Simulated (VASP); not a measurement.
HgTe, 6 atoms in the cell. Symmetry: P3_121, No. 152, trigonal system. The conventional cell has a = 4.438 Å, b = 4.438 Å, c = 10.064 Å, α = 90.00°, β = 90.00°, γ = 120.00°. Within 3.6 Å of Hg (site symmetry 2) lie 6 Te at 2.72 to 3.54 Å. Te (site symmetry 2) has 6 Hg at 2.72 to 3.54 Å within 3.6 Å. 

```yaml
Program: VASP 6.6.1
Task: relaxation of cell and atoms
Functional: LDA
Potentials_or_basis: VASP PAW LDA potentials, release 64 (Hg, Te)
Cutoff: 600 eV
k_mesh: 12 × 12 × 4
Occupations: gaussian, width 0.02 eV
Spin: no spin polarisation
Dipole_correction: no
Further_INCAR_settings: ALGO = Normal; EDIFF = 1e-06; IBRION = 2; EDIFFG = -0.005; NSW = 100; ISIF = 3
```

Potentials or basis: VASP PAW LDA potentials, release 64 (Hg, Te).

The run is started by

```sh
$ cat potpaw_LDA.64/Hg/POTCAR potpaw_LDA.64/Te/POTCAR > POTCAR
$ mpirun -np 1 vasp_std > vasp.out
```

Hardware: 1 thread of Oxide Virtual Turin-like Processor, on a shared host.

Question: How long does it take, and how much memory?

Answer: It took 46 min on 1 thread of Oxide Virtual Turin-like Processor, on a shared host, peak memory 0.5 GiB. Counts: scf iterations 66, k points 69, ion steps 10.
